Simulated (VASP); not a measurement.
# Te (Fd-3m) in VASP: a series of runs, part 2 of 2

VASP 6.6.1.

## 3. Single point, PBEsol (29.88 Å³/atom)

This run uses another cell than the first one, of 29.88 Å³/atom.

The input, INCAR:

```
PREC     = Accurate       # precision mode
ENCUT    = 520            # plane-wave cutoff, eV
EDIFF    = 1E-6           # SCF threshold, eV
ISMEAR   = -1             # smearing method
SIGMA    = 0.1            # smearing width, eV
LREAL    = False          # projectors in reciprocal space
LASPH    = True           # aspherical terms in the spheres
NELM     = 60             # most SCF steps
ALGO     = Normal         # electronic algorithm
ISIF     = 2              # what is computed and relaxed
LWAVE    = False          # write WAVECAR
LCHARG   = False          # write CHGCAR
GGA      = PS             # functional
NBANDS   = 13             # bands
```

The input, KPOINTS:

```
Automatic mesh
0
Gamma
  10 10 10
```

The input, POSCAR:

```
Te
1.0
    0.0000000000      3.1031337316      3.1031337316
    3.1031337316      0.0000000000      3.1031337316
    3.1031337316      3.1031337316      0.0000000000
Te
2
Direct
   -0.1250000000     -0.1250000000     -0.1250000000
    0.1250000000      0.1250000000      0.1250000000
```

Potentials or basis: VASP PAW PBE potentials, release 64 (Te).

On the command line:

```sh
$ cat potpaw_PBE.64/Te/POTCAR > POTCAR
$ mpirun -np 1 vasp_std > vasp.out
```

OUTCAR:

```text
PREC = Accurate
   ENCUT = 520
   EDIFF = 1E-6
   ISMEAR = -1
   LREAL = False
   LASPH = True
   NELM = 60
   ISIF = 2
   GGA = PS

 ion  position               nearest neighbor table
   1  0.875  0.875  0.875-   2 2.69   2 2.69   2 2.69   2 2.69
   2  0.125  0.125  0.125-   1 2.69   1 2.69   1 2.69   1 2.69

  LATTYP: Found a face centered cubic cell.
 ALAT       =     6.2062674632

  Lattice vectors:

 A1 = (   0.0000000000,   3.1031337316,   3.1031337316)
 A2 = (   3.1031337316,   0.0000000000,   3.1031337316)
 A3 = (   3.1031337316,   3.1031337316,   0.0000000000)

Analysis of symmetry for initial positions (statically):
=====================================================================
 Subroutine PRICEL returns:
 Original cell was already a primitive cell.

 Routine SETGRP: Setting up the symmetry group for a
 face centered cubic supercell.

 Subroutine GETGRP returns: Found 48 space group operations
 (whereof 12 operations were pure point group operations)
 out of a pool of 48 trial point group operations.

The static configuration has the point symmetry D_3d.
 The point group associated with its full space group is O_h .

Analysis of symmetry for dynamics (positions and initial velocities):
=====================================================================
 Subroutine PRICEL returns:
 Original cell was already a primitive cell.

 Routine SETGRP: Setting up the symmetry group for a
 face centered cubic supercell.

 Subroutine GETGRP returns: Found 48 space group operations
 (whereof 12 operations were pure point group operations)
 out of a pool of 48 trial point group operations.

The dynamic configuration has the point symmetry D_3d.
 The point group associated with its full space group is O_h .

 Subroutine INISYM returns: Found 48 space group operations
 (whereof 12 operations are pure point group operations),
 and found     1 'primitive' translations

----------------------------------------------------------------------------------------

                                     Primitive cell

  volume of cell :      59.7629

  direct lattice vectors                    reciprocal lattice vectors
     0.000000000  3.103133732  3.103133732    -0.161127442  0.161127442  0.161127442
     3.103133732  0.000000000  3.103133732     0.161127442 -0.161127442  0.161127442
     3.103133732  3.103133732  0.000000000     0.161127442  0.161127442 -0.161127442

  length of vectors
     4.388493809  4.388493809  4.388493809     0.279080916  0.279080916  0.279080916

  position of ions in fractional coordinates (direct lattice)
     0.875000000  0.875000000  0.875000000
     0.125000000  0.125000000  0.125000000

  ion indices of the primitive-cell ions
   primitive index   ion index
                 1           1
                 2           2

----------------------------------------------------------------------------------------

 KPOINTS: Automatic mesh

Automatic generation of k-mesh.
 Grid dimensions read from file:
 generate k-points for:   10   10   10

 Generating k-lattice:

[... 22 lines left out ...]
  0.400000  0.000000  0.000000      8.000000
  0.500000  0.000000  0.000000      4.000000
[... 16 lines left out ...]
  0.300000  0.300000  0.000000      6.000000
  0.400000  0.300000  0.000000     24.000000
 [... further k-points ...]
   k-points           NKPTS =     47   k-points in BZ     NKDIM =     47   number of bands    NBANDS=     13
   number of dos      NEDOS =    301   number of ions     NIONS =      2
   total plane-waves  NPLWV =  46656
   dimension x,y,z NGX =    36 NGY =   36 NGZ =   36
   dimension x,y,z NGXF=    72 NGYF=   72 NGZF=   72
   ions per type =               2
   NGX,Y,Z   is equivalent  to a cutoff of  13.64, 13.64, 13.64 a.u.
   NGXF,Y,Z  is equivalent  to a cutoff of  27.28, 27.28, 27.28 a.u.
 SYSTEM =  unknown system
   PREC   = accura    normal or accurate (medium, high low for compatibility)
   ISTART =      0    job   : 0-new  1-cont  2-samecut
   ICHARG =      2    charge: 1-file 2-atom 10-const
   ISPIN  =      1    spin polarized calculation?
   LNONCOLLINEAR =      F non collinear calculations
   LSORBIT =      F    spin-orbit coupling
   LASPH  =      T    aspherical Exc in radial PAW
   ENCUT  =  520.0 eV  38.22 Ry    6.18 a.u.   8.16  8.16  8.16*2*pi/ulx,y,z
   NELM   =     60;   NELMIN=  2; NELMDL= -5     # of ELM steps
   EDIFF  = 0.1E-05   stopping-criterion for ELM
   LREAL  =      F    real-space projection
   EDIFFG = 0.1E-04   stopping-criterion for IOM
   NSW    =      0    number of steps for IOM
   IBRION =     -1    ionic relax: 0-MD 1-quasi-New 2-CG
   NFREE  =      0    steps in history (QN), initial steepest desc. (CG)
   ISIF   =      2    stress and relaxation
   ISYM   =      2    0-nonsym 1-usesym 2-fastsym
   POTIM  = 0.5000    time-step for ionic-motion
   TEBEG  =    0.0;   TEEND  =   0.0 temperature during run
   PSTRESS=    0.0 pullay stress
   NELECT =      12.0000    total number of electrons
   NUPDOWN=      -1.0000    fix difference up-down
   EMIN   =  10.00;   EMAX   =-10.00  energy-range for DOS
   EFERMI =   0.00;   METHOD = LEGACY
   ISMEAR =    -1;   SIGMA  =   0.10  broadening in eV -4-tet -1-fermi 0-gaus
   EFERMI_NEDOS =   21; number of points for ismear=-14 and -15
   IALGO  =     38    algorithm
   IMIX   =      4    mixing-type and parameters
     AMIX     =   0.40;   BMIX     =  1.00
     AMIX_MAG =   1.60;   BMIX_MAG =  1.00
  volume/ion in A,a.u.               =      29.88       201.65
  Fermi-wavevector in a.u.,A,eV,Ry     =   0.958646  1.811578 12.503773  0.919001
  Thomas-Fermi vector in A             =   2.087771
   LORBIT       =      0    0 simple, 1 ext, 2 COOP (PROOUT), +10 PAW based schemes
   GGA     = PS    functional components
   LHFCALC =     F    Hartree Fock is set to
   AEXX    =    0.0000 exact exchange contribution
   IVDW    =     0    specifies the selected vdW correction
   LEPSILON=     F    determine dielectric tensor
   LRPA    =     F    only Hartree local field effects (RPA)
 non-spin polarized calculation
  energy-cutoff  :      520.00
  volume of cell :       59.76
 maximum number of plane-waves:      1639
 NGX is ok and might be reduce to    36

 number of electron      12.0000001 magnetization

 Free energy of the ion-electron system (eV)
  ---------------------------------------------------
  ext. energy  EPLUGINS =         0.00000000
  ---------------------------------------------------
  free energy    TOTEN  =        -4.38776489 eV

  energy without entropy =       -4.33149860  energy(sigma->0) =       -4.35963174

 E-fermi :   7.9466     XC(G=0):  -9.5965

 val. band max:        7.9151159725   @ k =  -0.3000   0.1000   0.0000
 cond. band min:       7.9529722780   @ k =   0.5000   0.0000   0.0000
 fundamental gap:      0.0378563054
 Fermi energy:         7.9466028540

 k-point     1 :       0.0000    0.0000    0.0000
  band No.  band energies     occupation
      1      -8.1022      2.00000
      2       0.9675      2.00000
      3       3.6251      2.00000
      4       3.6251      2.00000
      5       3.6251      2.00000
      6       6.6212      2.00000
      7       6.6212      2.00000
      8       6.6212      2.00000
      9      11.0748      0.00000
     10      13.5554      0.00000
     11      13.5554      0.00000
     12      15.0471      0.00000
     13      15.0471      0.00000
[... 354 lines left out ...]
  band No.  band energies     occupation
      1      -6.5678      2.00000
      2      -3.3386      2.00000
      3       1.6323      2.00000
      4       1.8348      2.00000
      5       5.6470      2.00000
      6       6.1695      2.00000
      7       9.9385      0.00000
      8      10.1652      0.00000
      9      12.3730      0.00000
     10      14.7162      0.00000
     11      15.1132      0.00000
     12      16.8521      0.00000
     13      17.1788      0.00000

 [... further k-points ...]

------------------------ aborting loop because EDIFF is reached ----------------------------------------

  FORCE on cell =-STRESS in cart. coord.  units (eV):
  Direction    XX          YY          ZZ          XY          YZ          ZX
  --------------------------------------------------------------------------------------
  -------------------------------------------------------------------------------------
  Total       10.0376101     10.0376101     10.0376101      0.0000000     -0.0000000      0.0000000
  in kB      269.0973561    269.0973561    269.0973561      0.0000000     -0.0000000      0.0000000
  external PRESSURE =     269.0973561 kB  Pullay stress =       0.0000000 kB

 VOLUME and BASIS-vectors are now :
 -----------------------------------------------------------------------------
  energy-cutoff  :      520.00
  volume of cell :       59.76
      direct lattice vectors                 reciprocal lattice vectors
     0.000000000  3.103133732  3.103133732    -0.161127442  0.161127442  0.161127442
     3.103133732  0.000000000  3.103133732     0.161127442 -0.161127442  0.161127442
     3.103133732  3.103133732  0.000000000     0.161127442  0.161127442 -0.161127442

 POSITION                                       TOTAL-FORCE (eV/Angst)
 -----------------------------------------------------------------------------------
      5.43048      5.43048      5.43048        -0.000000     -0.000000     -0.000000
      0.77578      0.77578      0.77578         0.000000      0.000000      0.000000
 -----------------------------------------------------------------------------------
    total drift:                               -0.000000      0.000000      0.000000

  FREE ENERGIE OF THE ION-ELECTRON SYSTEM (eV)
  ---------------------------------------------------
  free  energy   TOTEN  =        -4.3877648859 eV

  energy  without entropy=       -4.3314986013  energy(sigma->0) =       -4.35963174
```

Run time: 21 s. Hardware: 1 thread of Intel Xeon Platinum 8488C (Sapphire Rapids), shared host; peak memory 0.21 GiB.

Results:

* Free energy: -4.3878 eV
* Pressure: 26.9 GPa
* Band gap on the k mesh: zero (bands 6 and 7 overlap by 2.25 eV)

Caveat: the cell stands under pressure; the PAW data sets were made with another functional, which shifts forces and pressure a little; spin-orbit coupling is left out, which moves the levels of the heavy elements.

## 4. Single point, PBEsol (34.28 Å³/atom)

This run uses another cell than the first one, of 34.28 Å³/atom.

The input, INCAR:

```
PREC     = Accurate       # precision mode
ENCUT    = 520            # plane-wave cutoff, eV
EDIFF    = 1E-7           # SCF threshold, eV
ISMEAR   = -1             # smearing method
SIGMA    = 0.1            # smearing width, eV
LREAL    = False          # projectors in reciprocal space
LASPH    = True           # aspherical terms in the spheres
NELM     = 100            # most SCF steps
ALGO     = Normal         # electronic algorithm
ISIF     = 2              # what is computed and relaxed
LWAVE    = False          # write WAVECAR
LCHARG   = True           # write CHGCAR
GGA      = PS             # functional
LELF     = True           # ELF
LVHAR    = True         
NBANDS   = 13             # bands
```

KPOINTS is that of step 3.

The input, POSCAR:

```
Te
1.0
    0.0000000000      3.2483467975      3.2483467975
    3.2483467975      0.0000000000      3.2483467975
    3.2483467975      3.2483467975      0.0000000000
Te
2
Direct
   -0.1250000000     -0.1250000000     -0.1250000000
    0.1250000000      0.1250000000      0.1250000000
```

On the command line:

```sh
$ cat potpaw_PBE.64/Te/POTCAR > POTCAR
$ mpirun -np 1 vasp_std > vasp.out
```

Wall time 23 s (1 thread of Intel Xeon Platinum 8488C (Sapphire Rapids), shared host); peak memory 0.21 GiB.

Results (log left out):

| Property | Result |
| --- | --- |
| Free energy | -5.4434 eV |
| Pressure | 13.0 GPa |
| Band gap on the k mesh | zero (bands 6 and 7 overlap by 1.66 eV) |

Levels at points of the mesh, in eV from the Fermi level:
```tsv
k point	band 4	band 5	band 6	band 7	band 8	band 9
(0.00, 0.00, 0.00)	-3.90	-3.90	-1.10	-1.10	-1.10	3.25
(0.50, 0.00, 0.00)	-4.75	-4.15	0.11	0.11	2.90	5.10
(0.50, 0.50, 0.00)	-5.68	-2.11	-2.11	3.04	3.04	5.51
```

Caveat: the cell stands under pressure; the PAW data sets were made with another functional, which shifts forces and pressure a little; spin-orbit coupling is left out, which moves the levels of the heavy elements.

## 5. The runs side by side

```csv
level,cell,gap on the mesh (eV),pressure (GPa)
PBEsol+D4,"a = 4.162 Å, angles 60.0°, 2 atoms",none,51.5
PBEsol,"a = 4.388 Å, angles 60.0°, 2 atoms",none,26.9
PBEsol,"a = 4.594 Å, angles 60.0°, 2 atoms",none,13.0
```

Alike in all rows: task single point; potentials or basis VASP PAW PBE potentials, release 64 (Te); no spin polarisation; k mesh 10 × 10 × 10; cutoff (eV) 520; smearing fermi-dirac 0.1 eV.

Caveats: the cell stands under pressure; the PAW data sets were made with another functional, which shifts forces and pressure a little; spin-orbit coupling is left out, which moves the levels of the heavy elements.

Absolute energies hang on the potentials; compare differences alone.

The gap in the log of VASP goes by the Fermi energy; the results here count the filled bands.